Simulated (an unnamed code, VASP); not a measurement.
One calculation of BaTiO3, two programs

```xyz
5
Lattice="2.8632 1.6531 2.3563 -2.8632 1.6531 2.3563 0.0000 -3.3061 2.3563" Properties=species:S:1:pos:R:3 pbc="T T T"
Ba    0.0000    0.0000    0.0246
Ti    0.0000    0.0000    3.6596
O    -1.4011    0.8089    4.5946
O     0.0000   -1.6178    4.5946
O     1.4011    0.8089    4.5946
```

Alike in both runs: functional PBE; k mesh 6 × 6 × 6; occupations gaussian, width 0.02 eV; no spin polarisation.

The unnamed code relaxed the structure, and its values are those at the end. VASP's run is a single point on that final structure, the one shown.

```csv
,VASP,unnamed code
version,VASP 6.6.1,unnamed code
potentials or method,"VASP PAW PBE potentials, release 64 (Ba_sv, Ti_sv, O_h)","scalar-relativistic, plane waves, PAW"
plane-wave cutoff (eV),1340,420
valence electrons in the cell,40,40
```

The unnamed code gave:

```
gap on the k mesh at the Fermi level (eV) : 2.63
least direct gap on the mesh (eV)         : 3.14
pressure (GPa)                            : 0.0
rms of the force components (eV/Å)        : 0.001
```

Question: What did VASP give for the same quantities?

Answer: gap on the k mesh at the Fermi level (eV): 2.59; least direct gap on the mesh (eV): 3.13; pressure (GPa): 1.3; rms of the force components (eV/Å): 0.025.

Neither program's run includes spin-orbit coupling.

Run times:

- unnamed code: 66 s of wall time on 1 thread of an Arm Neoverse V1, started by `dft run input.yaml --threads 1 --pin off --max-ram 2560MiB --backend cpu --events-out ev --progress --plain --runs-dir out`.

Each run was timed once on a host shared with other jobs, which can slow it. The unnamed code's time covers its whole relaxation, of 9 steps. The unnamed code was a development build.
